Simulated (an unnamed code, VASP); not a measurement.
Two plane-wave programs on Si3Se2

```
Si Se
1.0
    -1.87272    1.87272    9.59278
     1.87272   -1.87272    9.59278
     1.87272    1.87272   -9.59278
Si Se
3 2
Direct
  0.42772 0.92772 0.50000
  0.07228 0.57228 0.50000
  0.00000 0.00000 0.00000
  0.35271 0.35271 0.00000
  0.64729 0.64729 0.00000
```

Alike in both runs: functional PBE; k mesh 12 × 12 × 12; occupations gaussian, width 0.1 eV; no spin polarisation.

The unnamed code relaxed the structure, and its values are those at the end. VASP's run is a single point on that final structure, the one shown.

|  | VASP | unnamed code |
| --- | --- | --- |
| version | VASP 6.6.1 | unnamed code |
| potentials or method | VASP PAW PBE potentials, release 64 (Si, Se) | scalar-relativistic, plane waves, PAW |
| plane-wave cutoff (eV) | 520 | 420 |
| valence electrons in the cell | 24 | 44 |

The unnamed code gave:

| Item | Value |
| --- | --- |
| gap on the k mesh at the Fermi level (eV) | none |
| pressure (GPa) | 0.0 |
| rms of the force components (eV/Å) | 0.000 |

Q: What did VASP give for the same quantities?

A: gap on the k mesh at the Fermi level (eV): none; pressure (GPa): 0.0; rms of the force components (eV/Å): 0.010.

A gap of «none» marks a metal or a gap that the smearing closes. The functional is the same, so the differences come from potentials, cutoffs and numerics. VASP's potentials hold 24 valence electrons a cell and the unnamed code's 44, so a difference there can come from the potentials and not from the codes.

Cost of the runs:

- unnamed code: 211 s of wall time on 1 thread of an Intel Xeon at 2.5 GHz (Skylake/Cascade Lake), started by `dft run input.yaml --threads 1 --pin off --max-ram 2560MiB --backend cpu --events-out ev --progress --plain --runs-dir out`.

Each run was timed once on a host shared with other jobs, which can slow it. The unnamed code's time covers its whole relaxation, of 2 steps. The unnamed code was a development build.
